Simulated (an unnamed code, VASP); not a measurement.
**Ir: VASP beside the unnamed code**

```
Ir
1.0
     2.52098    0.00000    0.00000
    -1.26049    2.18323    0.00000
     0.00000    0.00000    5.31521
Ir
2
Direct
  0.66667 0.33333 0.75000
  0.33333 0.66667 0.25000
```

Alike in both runs: task single point; functional r2SCAN; k mesh 24 × 24 × 12; occupations gaussian, width 0.15 eV; no spin polarisation.

```csv
,VASP,unnamed code
version,VASP 6.6.1,unnamed code
potentials or method,"VASP PAW PBE potentials, release 64 (Ir)","scalar-relativistic, plane waves, PAW"
plane-wave cutoff (eV),520,500
valence electrons in the cell,18,34
```

```tsv
	VASP	unnamed code	unnamed code less VASP
gap on the k mesh at the Fermi level (eV)	none	none	-
pressure (GPa)	26.4	23.5	-2.84
traceless stress, the component that is largest in VASP (GPa)	-63.60	-62.18	+1.429
```

VASP's potentials were made for PBE, not for r2SCAN. A gap of «none» marks a metal or a gap that the smearing closes. VASP's potentials hold 18 valence electrons a cell and the unnamed code's 34, so a difference there can come from the potentials and not from the codes.

Neither program's run includes spin-orbit coupling.

Cost of the runs:

|  | VASP | unnamed code |
| --- | --- | --- |
| wall time | not given | 42 s |
| run on | 1 core | 1 thread |
| processor | Intel Xeon 8259CL | Arm Neoverse N1 |
| launch command | `mpirun -np 1 vasp_std > vasp.out` | `dft run input.yaml --threads 1 --pin off --max-ram 2560MiB --backend cpu --events-out ev --progress --plain --runs-dir out` |

Each run was timed once on a host shared with other jobs, which can slow it. A run may also have computed things that aren't shown. The unnamed code was a development build. These times show the scale of the cost.
